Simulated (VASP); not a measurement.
# HgSb (Cmcm) in VASP: single point with PBE

Aim: the single point of HgSb with PBE.

Program: VASP 6.6.1. These are calculated values, not measurements. Logs are shortened: lines on timing, memory, paths and dates and some standing lists are left out, and cuts for length are marked.

**1. The cell of the first run**

The structure is orthorhombic, space group Cmcm (No. 63). The conventional cell has a = 4.394 Å, b = 12.473 Å, c = 4.181 Å, α = 90.00°, β = 90.00°, γ = 90.00°. Within 4.2 Å of Hg (site symmetry m2m) lie 7 Sb at 3.14 to 3.75 Å and 6 Hg at 3.86 to 4.18 Å. Within 4.0 Å of Sb (site symmetry m2m) lie 2 Sb at 3.06 Å and 7 Hg at 3.14 to 3.75 Å.

**2. Single point, PBE**

File INCAR:

```
  PREC = Accurate
  ENCUT = 500
  EDIFF = 1E-6
  ISMEAR = 0
  SIGMA = 0.1
  LREAL = F
  LASPH = T
  NELM = 120
  ALGO = Normal
  ISIF = 2
  LWAVE = F
  LCHARG = T
  GGA = PE
  LELF = T
  LVHAR = T
  NBANDS = 25
  GGA_COMPAT = F
```

File KPOINTS:

```
regular mesh
0
Gamma
  4 4 4
```

File POSCAR:

```
HgSb
1.0
    2.1971380848     -6.2362984272      0.0000000000
    2.1971380848      6.2362984272      0.0000000000
    0.0000000000      0.0000000000      4.1811635058
Hg Sb
2 2
Direct
    0.8459544013      0.1540455987      0.7500000000
    0.1540455987      0.8459544013      0.2500000000
    0.5895731839      0.4104268161      0.7500000000
    0.4104268161      0.5895731839      0.2500000000
```

Potentials or basis: VASP PAW PBE potentials, release 64 (Hg, Sb).

The run is started by

```
$ cat potpaw_PBE.64/Hg/POTCAR potpaw_PBE.64/Sb/POTCAR > POTCAR
$ mpirun -np 1 vasp_std > vasp.out
```

OUTCAR:

```text
PREC = Accurate
   ENCUT = 500
   EDIFF = 1E-6
   ISMEAR = 0
   LREAL = F
   LASPH = T
   NELM = 120
   ISIF = 2
   GGA = PE

 ion  position               nearest neighbor table
   1  0.846  0.154  0.750-   4 3.14   4 3.14   4 3.14   4 3.14   3 3.20   3 3.75   3 3.75   2 3.86
                             2 3.86   2 3.86   2 3.86
   2  0.154  0.846  0.250-   3 3.14   3 3.14   3 3.14   3 3.14   4 3.20   4 3.75   4 3.75   1 3.86
                             1 3.86   1 3.86   1 3.86
   3  0.590  0.410  0.750-   4 3.06   4 3.06   2 3.14   2 3.14   2 3.14   2 3.14   1 3.20   1 3.75
                             1 3.75
   4  0.410  0.590  0.250-   3 3.06   3 3.06   1 3.14   1 3.14   1 3.14   1 3.14   2 3.20   2 3.75
                             2 3.75

  LATTYP: Found a base centered orthorhombic cell.
 ALAT       =     4.3942761696
 B/A-ratio  =     2.8383734597
 C/A-ratio  =     0.9515022143

  Lattice vectors:

 A1 = (   2.1971380848,  -6.2362984272,   0.0000000000)
 A2 = (   2.1971380848,   6.2362984272,   0.0000000000)
 A3 = (   0.0000000000,   0.0000000000,   4.1811635058)

Analysis of symmetry for initial positions (statically):
=====================================================================
 Subroutine PRICEL returns:
 Original cell was already a primitive cell.

 Routine SETGRP: Setting up the symmetry group for a
 base centered orthorhombic supercell.

 Subroutine GETGRP returns: Found  8 space group operations
 (whereof  4 operations were pure point group operations)
 out of a pool of  8 trial point group operations.

The static configuration has the point symmetry C_2h.
 The point group associated with its full space group is D_2h.

Analysis of symmetry for dynamics (positions and initial velocities):
=====================================================================
 Subroutine PRICEL returns:
 Original cell was already a primitive cell.

 Routine SETGRP: Setting up the symmetry group for a
 base centered orthorhombic supercell.

 Subroutine GETGRP returns: Found  8 space group operations
 (whereof  4 operations were pure point group operations)
 out of a pool of  8 trial point group operations.

The dynamic configuration has the point symmetry C_2h.
 The point group associated with its full space group is D_2h.

 Subroutine INISYM returns: Found  8 space group operations
 (whereof  4 operations are pure point group operations),
 and found     1 'primitive' translations

----------------------------------------------------------------------------------------

                                     Primitive cell

  volume of cell :     114.5807

  direct lattice vectors                    reciprocal lattice vectors
     2.197138085 -6.236298427  0.000000000     0.227568765 -0.080175765  0.000000000
     2.197138085  6.236298427  0.000000000     0.227568765  0.080175765  0.000000000
     0.000000000  0.000000000  4.181163506     0.000000000  0.000000000  0.239167877

  length of vectors
     6.612021917  6.612021917  4.181163506     0.241279291  0.241279291  0.239167877

  position of ions in fractional coordinates (direct lattice)
     0.845954401  0.154045599  0.750000000
     0.154045599  0.845954401  0.250000000
     0.589573184  0.410426816  0.750000000
     0.410426816  0.589573184  0.250000000

  ion indices of the primitive-cell ions
   primitive index   ion index
                 1           1
                 2           2
                 3           3
                 4           4

----------------------------------------------------------------------------------------

 KPOINTS: regular mesh

Automatic generation of k-mesh.
 Grid dimensions read from file:
 generate k-points for:    4    4    4

 Generating k-lattice:

  Cartesian coordinates                     Fractional coordinates (reciprocal lattice)
     0.056892191 -0.020043941  0.000000000     0.250000000  0.000000000  0.000000000
     0.056892191  0.020043941  0.000000000     0.000000000  0.250000000  0.000000000
     0.000000000  0.000000000  0.059791969     0.000000000  0.000000000  0.250000000

  Length of vectors
     0.060319823  0.060319823  0.059791969

  Shift w.r.t. Gamma in fractional coordinates (k-lattice)
     0.000000000  0.000000000  0.000000000

 Subroutine IBZKPT returns following result:
 ===========================================

 Found     21 irreducible k-points:

 Following reciprocal coordinates:
            Coordinates               Weight
  0.000000  0.000000  0.000000      1.000000
  0.250000  0.000000  0.000000      4.000000
  0.500000  0.000000  0.000000      2.000000
  0.250000  0.250000  0.000000      2.000000
  0.500000  0.250000  0.000000      4.000000
 -0.250000  0.250000  0.000000      2.000000
[... 13 lines left out ...]
 -0.250000  0.250000  0.500000      2.000000
  0.500000  0.500000  0.500000      1.000000
   k-points           NKPTS =     21   k-points in BZ     NKDIM =     21   number of bands    NBANDS=     25
   number of dos      NEDOS =    301   number of ions     NIONS =      4
   total plane-waves  NPLWV =  69120
   dimension x,y,z NGX =    48 NGY =   48 NGZ =   30
   dimension x,y,z NGXF=    96 NGYF=   96 NGZF=   60
   ions per type =               2   2
   NGX,Y,Z   is equivalent  to a cutoff of  12.07, 12.07, 11.93 a.u.
   NGXF,Y,Z  is equivalent  to a cutoff of  24.14, 24.14, 23.86 a.u.
 SYSTEM =  unknown system
   PREC   = accura    normal or accurate (medium, high low for compatibility)
   ISTART =      0    job   : 0-new  1-cont  2-samecut
   ICHARG =      2    charge: 1-file 2-atom 10-const
   ISPIN  =      1    spin polarized calculation?
   LNONCOLLINEAR =      F non collinear calculations
   LSORBIT =      F    spin-orbit coupling
   LASPH  =      T    aspherical Exc in radial PAW
   ENCUT  =  500.0 eV  36.75 Ry    6.06 a.u.  12.06 12.06  7.62*2*pi/ulx,y,z
   NELM   =    120;   NELMIN=  2; NELMDL= -5     # of ELM steps
   EDIFF  = 0.1E-05   stopping-criterion for ELM
   LREAL  =      F    real-space projection
   EDIFFG = 0.1E-04   stopping-criterion for IOM
   NSW    =      0    number of steps for IOM
   IBRION =     -1    ionic relax: 0-MD 1-quasi-New 2-CG
   NFREE  =      0    steps in history (QN), initial steepest desc. (CG)
   ISIF   =      2    stress and relaxation
   ISYM   =      2    0-nonsym 1-usesym 2-fastsym
   POTIM  = 0.5000    time-step for ionic-motion
   TEBEG  =    0.0;   TEEND  =   0.0 temperature during run
   PSTRESS=    0.0 pullay stress
   NELECT =      34.0000    total number of electrons
   NUPDOWN=      -1.0000    fix difference up-down
   EMIN   =  10.00;   EMAX   =-10.00  energy-range for DOS
   EFERMI =   0.00;   METHOD = LEGACY
   ISMEAR =     0;   SIGMA  =   0.10  broadening in eV -4-tet -1-fermi 0-gaus
   EFERMI_NEDOS =   21; number of points for ismear=-14 and -15
   IALGO  =     38    algorithm
   IMIX   =      4    mixing-type and parameters
     AMIX     =   0.40;   BMIX     =  1.00
     AMIX_MAG =   1.60;   BMIX_MAG =  1.00
  volume/ion in A,a.u.               =      28.65       193.31
  Fermi-wavevector in a.u.,A,eV,Ry     =   1.091936  2.063461 16.222568  1.192325
  Thomas-Fermi vector in A             =   2.228192
   LORBIT       =      0    0 simple, 1 ext, 2 COOP (PROOUT), +10 PAW based schemes
   GGA     = PE    functional components
   LHFCALC =     F    Hartree Fock is set to
   AEXX    =    0.0000 exact exchange contribution
   IVDW    =     0    specifies the selected vdW correction
   LEPSILON=     F    determine dielectric tensor
   LRPA    =     F    only Hartree local field effects (RPA)
 non-spin polarized calculation
 Gauss-broadening in eV      SIGMA  =   0.10
  energy-cutoff  :      500.00
  volume of cell :      114.58
 maximum number of plane-waves:      2928
   NGX = 25   NGY = 25   NGZ = 15

 number of electron      34.0000006 magnetization

 Free energy of the ion-electron system (eV)
  ---------------------------------------------------
  ext. energy  EPLUGINS =         0.00000000
  ---------------------------------------------------
  free energy    TOTEN  =        -8.07733612 eV

  energy without entropy =       -8.06755273  energy(sigma->0) =       -8.07244442

 E-fermi :   4.4244     XC(G=0):  -9.8244

 val. band max:        4.3796071973   @ k =   0.2500   0.2500   0.2500
 cond. band min:       4.6973016743   @ k =   0.5000   0.5000   0.2500
 fundamental gap:      0.3176944770
 Fermi energy:         4.4243943087

 k-point     1 :       0.0000    0.0000    0.0000
  band No.  band energies     occupation
      1      -6.7782      2.00000
      2      -4.3711      2.00000
      3      -2.3059      2.00000
      4      -2.1696      2.00000
      5      -2.1281      2.00000
      6      -2.1269      2.00000
[... 17 lines left out ...]
     24      11.0292      0.00000
     25      12.1617      0.00000

 k-point     2 :       0.2500    0.0000    0.0000
  band No.  band energies     occupation
      1      -6.4686      2.00000
      2      -4.1100      2.00000
      3      -2.3536      2.00000
      4      -2.2745      2.00000
      5      -2.2531      2.00000
      6      -2.1961      2.00000
[... 17 lines left out ...]
     24      10.6173      0.00000
     25      11.4911      0.00000

 k-point     3 :       0.5000    0.0000    0.0000
  band No.  band energies     occupation
      1      -6.0867      2.00000
      2      -3.6927      2.00000
      3      -2.3990      2.00000
      4      -2.3707      2.00000
      5      -2.3463      2.00000
      6      -2.3153      2.00000
[... 468 lines left out ...]
 k-point    20 :      -0.2500    0.2500    0.5000
  band No.  band energies     occupation
      1      -4.9141      2.00000
      2      -4.9141      2.00000
      3      -2.4067      2.00000
      4      -2.4067      2.00000
      5      -2.3951      2.00000
      6      -2.3951      2.00000
[... 17 lines left out ...]
     24       8.8638      0.00000
     25      10.0504      0.00000

 k-point    21 :       0.5000    0.5000    0.5000
  band No.  band energies     occupation
      1      -4.8341      2.00000
      2      -4.8341      2.00000
      3      -2.3806      2.00000
      4      -2.3806      2.00000
      5      -2.3729      2.00000
      6      -2.3729      2.00000
[... 17 lines left out ...]
     24       9.2829      0.00000
     25      10.5018      0.00000

------------------------ aborting loop because EDIFF is reached ----------------------------------------

  FORCE on cell =-STRESS in cart. coord.  units (eV):
  Direction    XX          YY          ZZ          XY          YZ          ZX
  --------------------------------------------------------------------------------------
  -------------------------------------------------------------------------------------
  Total        0.1234362      0.0579922     -0.1093079      0.0000000      0.0000000      0.0000000
  in kB        1.7260031      0.8109027     -1.5284485      0.0000000      0.0000000      0.0000000
  external PRESSURE =       0.3361524 kB  Pullay stress =       0.0000000 kB

 VOLUME and BASIS-vectors are now :
 -----------------------------------------------------------------------------
  energy-cutoff  :      500.00
  volume of cell :      114.58
      direct lattice vectors                 reciprocal lattice vectors
     2.197138085 -6.236298427  0.000000000     0.227568765 -0.080175765  0.000000000
     2.197138085  6.236298427  0.000000000     0.227568765  0.080175765  0.000000000
     0.000000000  0.000000000  4.181163506     0.000000000  0.000000000  0.239167877

 POSITION                                       TOTAL-FORCE (eV/Angst)
 -----------------------------------------------------------------------------------
      2.19714     -4.31495      3.13587         0.000000      0.004385     -0.000000
      2.19714      4.31495      1.04529         0.000000     -0.004385      0.000000
      2.19714     -1.11721      3.13587         0.000000      0.027957      0.000000
      2.19714      1.11721      1.04529         0.000000     -0.027957      0.000000
 -----------------------------------------------------------------------------------
    total drift:                               -0.000000     -0.000000     -0.000000

  FREE ENERGIE OF THE ION-ELECTRON SYSTEM (eV)
  ---------------------------------------------------
  free  energy   TOTEN  =        -8.0773361212 eV

  energy  without entropy=       -8.0675527273  energy(sigma->0) =       -8.07244442
```

Wall time 66 s (1 thread of Intel Xeon 8481C, shared host); peak memory 0.27 GiB.

Results:

| Item | Value |
| --- | --- |
| Free energy | -8.0773 eV |
| Pressure | 0.0 GPa |
| Largest force | 0.028 eV/Å |
| Band gap on the k mesh | zero (bands 17 and 18 overlap by 3.15 eV) |

Forces on the atoms (eV/Å):
```
Hg   0.000  0.004  0.000
Hg   0.000 -0.004  0.000
Sb   0.000  0.028  0.000
Sb   0.000 -0.028  0.000
```

Stress tensor (GPa, compression positive):
```
 0.17  0.00  0.00
 0.00  0.08  0.00
 0.00  0.00 -0.15
```

Caveat: the k points lie up to 0.38 Å⁻¹ apart, too coarse for converged energies and pressures of a metal; spin-orbit coupling is left out, which moves the levels of the heavy elements.

The gap in the log of VASP goes by the Fermi energy; the results here count the filled bands.